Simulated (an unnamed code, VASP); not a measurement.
Two plane-wave programs on Cu

The input INCAR:

```
PREC     = Accurate       # precision mode
ENCUT    = 520            # plane-wave cutoff, eV
EDIFF    = 1E-6           # SCF threshold, eV
ISMEAR   = 0              # smearing method
SIGMA    = 0.15           # smearing width, eV
LREAL    = F              # projectors in reciprocal space
LASPH    = T              # aspherical terms in the spheres
NELM     = 60             # most SCF steps
ALGO     = Normal         # electronic algorithm
ISIF     = 2              # what is computed and relaxed
LWAVE    = F              # write WAVECAR
LCHARG   = F              # write CHGCAR
NBANDS   = 12             # bands
```

The input KPOINTS:

```
regular mesh
0
Gamma
  22 22 22
```

The input POSCAR:

```
Cu
1.0
   -1.4095500000      1.4095500000      1.3578500000
    1.4095500000     -1.4095500000      1.3578500000
    1.4095500000      1.4095500000     -1.3578500000
Cu
1
Direct
    0.0000000000      0.0000000000      0.0000000000
```

Input for the unnamed code:

```yaml
crystal:
  lattice:
    - [-1.40955, 1.40955, 1.35785]
    - [1.40955, -1.40955, 1.35785]
    - [1.40955, 1.40955, -1.35785]
  atoms:
    - { symbol: Cu, position: [0.0, 0.0, 0.0] }
basis:
  ecutwfc: 520.0
kpoints:
  mp_grid: { grid: [22, 22, 22] }
hamiltonian:
  xc: lda
  pseudopotentials: { kind: paw, paw: { folder: soft_1 } }
scf:
  occupations: { method: gaussian, width: 0.15 }
output:
  forces: true
  stress: true
  eigenvalues: true
```

Alike in both runs: task single point; functional LDA; k mesh 22 × 22 × 22; occupations gaussian, width 0.15 eV; no spin polarisation.

|  | VASP | unnamed code |
| --- | --- | --- |
| version | VASP 6.6.1 | unnamed code |
| potentials or method | VASP PAW LDA potentials, release 64 (Cu), cutoff 520 eV | scalar-relativistic, plane waves, PAW |
| valence electrons in the cell | 11 | 19 |

```csv
,VASP,unnamed code,unnamed code less VASP
gap on the k mesh at the Fermi level (eV),none,none,-
pressure (GPa),3.3,2.3,-0.93
"traceless stress, the component that is largest in VASP (GPa)",-0.26,-0.25,+0.012
```

LDA's correlation is that of Perdew and Zunger in VASP and of Perdew and Wang (1992) in the unnamed code. A gap of «none» marks a metal or a gap that the smearing closes. VASP's potentials hold 11 valence electrons a cell and the unnamed code's 19, so a difference there can come from the potentials and not from the codes.

How long it took:

|  | unnamed code | VASP |
| --- | --- | --- |
| wall time | 3.4 s | not given |
| run on | 1 thread | 1 core |
| processor | AMD EPYC 9R45 (Zen 5) | Intel Xeon 6975P-C (Granite Rapids) |
| launch command | `dft run input.yaml --threads 1 --pin off --max-ram 2048MiB --backend cpu --events-out ev --progress --plain --runs-dir out` | `mpirun -np 1 vasp_std > vasp.out` |

Each run was timed once on a shared host, so it is rough. A run may also have computed things that aren't shown. The unnamed code was a development build. These times show the scale of the cost.
